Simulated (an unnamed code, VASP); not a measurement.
## HgTe: VASP beside the unnamed code

INCAR

```
SYSTEM = HgTe
PREC = Accurate ; ENCUT = 520
EDIFF = 1E-6 ; ISMEAR = 0
SIGMA = 0.02 ; LREAL = .FALSE.
LASPH = .TRUE. ; NELM = 60
ALGO = Normal ; ISIF = 2
LWAVE = .FALSE. ; LCHARG = .FALSE.
GGA = PE ; NBANDS = 36
```

Contents of KPOINTS:

```
Automatic mesh
0
G
  6 6 2
  0 0 0
```

File POSCAR:

```
HgTe
1.0
    4.6554375016      0.0000000000      0.0000000000
   -2.3277187508      4.0317271421      0.0000000000
    0.0000000000      0.0000000000     10.4231886400
Hg Te
3 3
Direct
    0.3161415300      0.3161415300      0.0000000000
    0.0000000000      0.6838584700      0.6666666667
    0.6838584700      0.0000000000      0.3333333333
    0.4855709500      0.4855709500      0.5000000000
    0.0000000000      0.5144290500      0.1666666667
    0.5144290500      0.0000000000      0.8333333333
```

Input for the unnamed code:

```yaml
crystal:
  lattice:
    - [4.6554375016, 0.0, 0.0]
    - [-2.3277187508, 4.0317271421, 0.0]
    - [0.0, 0.0, 10.42318864]
  atoms:
    - { symbol: Hg, position: [0.31614153, 0.31614153, 0.0] }
    - { symbol: Hg, position: [0.0, 0.68385847, 0.6666666667] }
    - { symbol: Hg, position: [0.68385847, 0.0, 0.3333333333] }
    - { symbol: Te, position: [0.48557095, 0.48557095, 0.5] }
    - { symbol: Te, position: [0.0, 0.51442905, 0.1666666667] }
    - { symbol: Te, position: [0.51442905, 0.0, 0.8333333333] }
basis:
  ecutwfc: 420
kpoints:
  mp_grid: { grid: [6, 6, 2] }
hamiltonian:
  xc: pbe
scf:
  occupations: { method: gaussian, width: 0.02 }
output:
  forces: true
  stress: true
  eigenvalues: true
```

Alike in both runs: task single point; functional PBE; k mesh 6 × 6 × 2; occupations gaussian, width 0.02 eV; no spin polarisation.

```csv
,VASP,unnamed code
version,VASP 6.6.1,unnamed code
potentials or method,"VASP PAW PBE potentials, release 64 (Hg, Te), cutoff 520 eV","scalar-relativistic, plane waves, PAW"
valence electrons in the cell,54,108
```

VASP gave:

| Quantity | Value |
| --- | --- |
| gap on the k mesh at the Fermi level (eV) | 0.63 |
| least direct gap on the mesh (eV) | 0.81 |
| pressure (GPa) | 1.2 |
| traceless stress, the component that is largest in VASP (GPa) | -0.04 |
| rms of the force components (eV/Å) | 0.071 |

Question: What did the unnamed code give for the same quantities?

Answer: gap on the k mesh at the Fermi level (eV): 0.64; least direct gap on the mesh (eV): 0.82; pressure (GPa): 1.1; traceless stress, the component that is largest in VASP (GPa): -0.06; rms of the force components (eV/Å): 0.057.

Atom by atom the forces differ by 0.014 eV/Å (rms over components). The functional is the same, so the differences come from potentials, cutoffs and numerics. VASP's potentials hold 54 valence electrons a cell and the unnamed code's 108, so a difference there can come from the potentials and not from the codes.

Spin-orbit coupling is off throughout.

Run times:

- unnamed code: 13 s of wall time on 1 thread of an Intel Xeon at 2.7 GHz, started by `dft run input.yaml --threads 1 --pin off --max-ram 2560MiB --backend cpu --events-out ev --progress --plain --runs-dir out`.

Each time is that of a single run on a shared host, so it is rough. A run may also have computed things that aren't shown. The unnamed code was a development build.
